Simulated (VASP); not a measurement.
Here is a VASP 6.6.1 calculation.

POSCAR

```
Te2Pt
1.0
    4.0043998490      0.0000000000      0.0000000000
   -2.0021999245      3.4679119962      0.0000000000
    0.0000000000      0.0000000000     27.7300000000
Te Pt
2 1
Direct
    0.3333333333      0.6666666667      0.2721753490
    0.6666666667      0.3333333333      0.3721712893
    0.0000000000      0.0000000000      0.3223404114
```

The input INCAR.step1:

```
  ALGO = Normal
  DIPOL = 0.5 0.5 0.322
  EDIFF = 1E-5
  ENCUT = 400
  GGA = PE
  GGA_COMPAT = F
  IDIPOL = 3
  ISIF = 2
  ISMEAR = 0
  LASPH = T
  LDIPOL = T
  LREAL = F
  LWAVE = T
  NBANDS = 18
  NELM = 120
  NELMDL = -8
  PREC = Accurate
  SIGMA = 0.04
```

INCAR.step2

```
  ALGO = Normal
  DIPOL = 0.5 0.5 0.322
  EDIFF = 1E-6
  ENCUT = 400
  GGA = PE
  GGA_COMPAT = F
  HFSCREEN = 0.2079
  IDIPOL = 3
  ISIF = 2
  ISMEAR = 0
  ISTART = 1
  LASPH = T
  LCHARG = T
  LDIPOL = T
  LELF = T
  LHFCALC = T
  LREAL = F
  LVACPOTAV = T
  LVHAR = T
  LWAVE = F
  NBANDS = 18
  NELM = 120
  PREC = Accurate
  PRECFOCK = Normal
  SIGMA = 0.04
```

Contents of KPOINTS:

```
k-points
0
Gamma
  6 6 1
```

Potentials or basis: VASP PAW PBE potentials, release 64 (Te, Pt).

Launch:

```sh
$ cat potpaw_PBE.64/Te/POTCAR potpaw_PBE.64/Pt/POTCAR > POTCAR
$ cp INCAR.step1 INCAR
$ mpirun -np 1 vasp_std > vasp.out
$ cp INCAR.step2 INCAR
$ mpirun -np 1 vasp_std > vasp.out
```

Estimate the band gap on the k mesh.

1.37 eV (least direct gap 1.66 eV).

Predict the largest force.

0.347 eV/Å.

Forces on the atoms (eV/Å):
```
Te   0.000  0.000  0.347
Te   0.000  0.000 -0.282
Pt   0.000  0.000 -0.065
```

Caveat: the PAW data sets were made with another functional, which shifts forces and pressure a little; spin-orbit coupling is left out, which moves the levels of the heavy elements.

Cost: the HSE06 single point behind this (3 atoms in its input) needed 34 min (wall time) on one MPI rank of Intel Xeon 8259CL. The host was shared with other jobs, which can slow a run.
